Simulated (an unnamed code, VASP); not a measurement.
**Mg4Ge3N in VASP and in the unnamed code**

Contents of INCAR:

```
PREC = Accurate
ENCUT = 600
EDIFF = 1E-6
ISMEAR = 0
SIGMA = 0.2
LREAL = False
LASPH = True
NELM = 100
ALGO = Normal
ISIF = 3
LWAVE = False
LCHARG = False
GGA = PE
IBRION = 2
NSW = 36
EDIFFG = -0.08
```

The input KPOINTS:

```
Automatic mesh
0
Gamma
  5 5 2
```

File POSCAR:

```
Mg4Ge3N
1.0
    3.7000000000      0.0000000000      0.0000000000
   -1.8500000000      3.2042939900      0.0000000000
    0.0000000000      0.0000000000     10.9500000000
Mg Ge N
4 3 1
Direct
    0.6666666700      0.3333333300      0.9000000000
    0.3333333300      0.6666666700      0.1000000000
    0.6666666700      0.3333333300      0.6300000000
    0.3333333300      0.6666666700      0.3700000000
    0.0000000000      0.0000000000      0.5000000000
    0.6666666700      0.3333333300      0.2350000000
    0.3333333300      0.6666666700      0.7650000000
    0.0000000000      0.0000000000      0.0000000000
```

Input for the unnamed code:

```yaml
crystal:
  lattice:
    - [3.7, 0.0, 0.0]
    - [-1.85, 3.20429399, 0.0]
    - [0.0, 0.0, 10.95]
  atoms:
    - { symbol: Mg, position: [0.66666667, 0.33333333, 0.9] }
    - { symbol: Mg, position: [0.33333333, 0.66666667, 0.1] }
    - { symbol: Mg, position: [0.66666667, 0.33333333, 0.63] }
    - { symbol: Mg, position: [0.33333333, 0.66666667, 0.37] }
    - { symbol: Ge, position: [0.0, 0.0, 0.5] }
    - { symbol: Ge, position: [0.66666667, 0.33333333, 0.235] }
    - { symbol: Ge, position: [0.33333333, 0.66666667, 0.765] }
    - { symbol: "N", position: [0.0, 0.0, 0.0] }
basis:
  ecutwfc: 420
kpoints:
  mp_grid: { grid: [5, 5, 2] }
hamiltonian:
  xc: pbe
scf:
  occupations: { method: gaussian, width: 0.2 }
  lower_state_search: "off"
output:
  forces: true
  stress: true
  eigenvalues: true
relax:
  adjacent_minimum: "off"
  f_tol: 0.08
  max_steps: 16
  cell: { stress_tol: 0.8 }
```

Alike in both runs: task relaxation of cell and atoms; functional PBE; k mesh 5 × 5 × 2; occupations gaussian, width 0.2 eV; no spin polarisation.

|  | VASP | unnamed code |
| --- | --- | --- |
| version | VASP 6.6.1 | unnamed code |
| potentials or method | VASP PAW PBE potentials, release 64 (Mg, Ge_d, N) | scalar-relativistic, plane waves, PAW |
| plane-wave cutoff (eV) | 600 | 420 |
| valence electrons in the cell | 55 | 87 |

|  | VASP | unnamed code | unnamed code less VASP |
| --- | --- | --- | --- |
| gap on the k mesh at the Fermi level, each at its own relaxed structure (eV) | none | none | - |
| relaxed volume (Å³/atom) | 17.48 | 17.63 | +0.151 |
| relaxed length of the cell vector where the two differ most in proportion (Å) | 15.486 | 15.600 | +0.1147 |

A gap of «none» marks a metal or a gap that the smearing closes. VASP's potentials hold 55 valence electrons a cell and the unnamed code's 87, so a difference there can come from the potentials and not from the codes.

The k mesh is coarse, so the values compare programs but aren't converged.

Cost of the runs:

|  | VASP | unnamed code |
| --- | --- | --- |
| wall time | not given | 70 s |
| run on | 1 core | 1 thread |
| processor | Intel Xeon Platinum 8259CL (Skylake/Cascade Lake) | Intel Xeon Platinum 8488C (Sapphire Rapids) |
| launch command | `mpirun -np 1 vasp_std > vasp.out` | `dft run input.yaml --threads 1 --pin off --max-ram 2560MiB --backend cpu --events-out ev --progress --plain --runs-dir out` |

Each time is that of a single run on a host shared with other jobs, which can slow it. The unnamed code's time covers its whole relaxation, of 16 steps. The unnamed code was a development build. These times show the scale of the cost.
